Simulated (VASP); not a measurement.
Write the native input for VASP 6.6.1 that does the following.

| Quantity | Value |
| --- | --- |
| Task | single point |
| Functional | PBE |
| Potentials or basis | VASP PAW PBE potentials, release 64 (Mg, Se) |
| Cutoff | 600 eV |
| k mesh | 6 × 6 × 4 |
| Occupations | gaussian, width 0.02 eV |
| Spin | no spin polarisation |
| Dipole correction | no |
| Further INCAR settings | ALGO = Normal; EDIFF = 1e-06; NBANDS = 16 |

The structure of MgSe lies in POSCAR:

```
MgSe
1.0
    4.0964443187      0.0000000000      0.0000000000
   -2.0482221594      3.5476248452      0.0000000000
    0.0000000000      0.0000000000      6.5236919244
Mg Se
2 2
Direct
    0.6666666667      0.3333333333      0.4962338073
    0.3333333333      0.6666666667      0.9962338073
    0.6666666667      0.3333333333      0.8787661927
    0.3333333333      0.6666666667      0.3787661927
```

This cell differs from its parent crystal: volume scaled by 0.88, then relaxed in part.

The input as run:

INCAR

```
SYSTEM = MgSe
PREC = Accurate
ENCUT = 600
EDIFF = 1E-6
ISMEAR = 0
SIGMA = 0.02
LREAL = .FALSE.
LASPH = .TRUE.
NELM = 120
ALGO = Normal
ISIF = 2
LWAVE = .FALSE.
LCHARG = .FALSE.
GGA = PE
NBANDS = 16
GGA_COMPAT = .FALSE.
```

KPOINTS

```
regular mesh
0
G
  6 6 4
  0 0 0
```

Potentials or basis: VASP PAW PBE potentials, release 64 (Mg, Se).

Command:

```sh
$ cat potpaw_PBE.64/Mg/POTCAR potpaw_PBE.64/Se/POTCAR > POTCAR
$ mpirun -np 1 vasp_std > vasp.out
```

Results of the run:

```yaml
Pressure: 7.4 GPa
Band_gap_on_the_k_mesh: 3.06 eV, direct
```

Run time: 34 s on 1 thread of Intel(R) Xeon(R) Platinum 8375C CPU @ 2.90GHz (Ice Lake) (shared host), peak memory 0.25 GiB.
